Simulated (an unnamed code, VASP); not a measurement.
Si in VASP and in the unnamed code

```
Si
1.0
     2.53550   -2.63280    0.00000
     2.53550    2.63280    0.00000
    -0.91942    0.00000    5.75179
Si
6
Direct
  0.15843 0.45266 0.37806
  0.54734 0.84157 0.12194
  0.84157 0.54734 0.62194
  0.45266 0.15843 0.87806
  0.00000 0.50000 0.00000
  0.50000 0.00000 0.50000
```

Alike in both runs: task relaxation of cell and atoms; functional PBE; k mesh 6 × 6 × 4; occupations gaussian, width 0.1 eV; no spin polarisation.

```csv
,VASP,unnamed code
version,VASP 6.6.1,unnamed code
potentials or method,"VASP PAW PBE potentials, release 64 (Si), cutoff 600 eV","scalar-relativistic, plane waves, PAW"
valence electrons in the cell,24,24
```

VASP gave:

- gap on the k mesh at the Fermi level, each at its own relaxed structure (eV): none
- relaxed volume (Å³/atom): 15.89
- relaxed cell length with the largest relative difference (Å): 3.820

**Question.** Which values does the unnamed code return?

**Answer.** gap on the k mesh at the Fermi level, each at its own relaxed structure (eV): none; relaxed volume (Å³/atom): 15.87; relaxed cell length with the largest relative difference (Å): 3.812.

A gap of «none» marks a metal or a gap that the smearing closes.

Noted on VASP's run: the volume moved by over 15 %.

Cost of the runs:

- unnamed code: 59 s of wall time on 1 thread of an Arm Neoverse V1, started by `dft run input.yaml --threads 1 --pin off --max-ram 2560MiB --backend cpu --events-out ev --progress --plain --runs-dir out`.

Each time is that of a single run on a host shared with other jobs, which can slow it. The unnamed code's time covers its whole relaxation, of 12 steps. The unnamed code was a development build.
